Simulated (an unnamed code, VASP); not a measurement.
## One calculation of Pd, two programs

```xyz
2
Lattice="-2.7814 3.1683 1.2615 3.1683 -2.7814 1.2615 1.8031 1.8031 -0.5528" Properties=species:S:1:pos:R:3 pbc="T T T"
Pd    3.1202   -2.7333    1.2615
Pd   -0.3443    2.5343    0.9851
```

Alike in both runs: task single point; functional PBE; k mesh 14 × 14 × 13; occupations fermi-dirac, width 0.1 eV; no spin polarisation.

|  | VASP | unnamed code |
| --- | --- | --- |
| version | VASP 6.6.1 | unnamed code |
| potentials or method | VASP PAW PBE potentials, release 64 (Pd) | plane waves (420 eV) with PAW, scalar-relativistic |
| plane-wave cutoff (eV) | 500 | 420 |
| valence electrons in the cell | 20 | 36 |

```csv
,VASP,unnamed code,unnamed code less VASP
pressure (GPa),26.9,27.4,+0.50
"traceless stress, the component that is largest in VASP (GPa)",-1.45,-1.46,-0.013
```

VASP's potentials hold 20 valence electrons a cell and the unnamed code's 36, so a difference there can come from the potentials and not from the codes.

Cost of the runs:

|  | VASP | unnamed code |
| --- | --- | --- |
| wall time | not given | 24 s |
| run on | 1 core | 1 thread |
| processor | virtual AMD Turin | Intel Xeon Platinum 8259CL (Skylake/Cascade Lake) |
| launch command | `mpirun -np 1 vasp_std > vasp.out` | `dft run input.yaml --threads 1 --pin off --max-ram 3584MiB --backend cpu --events-out ev --progress --plain --runs-dir out` |

Each run was timed once on a host shared with other jobs, which can slow it. A run may also have computed things that aren't shown. The unnamed code was a development build. These times show the scale of the cost.
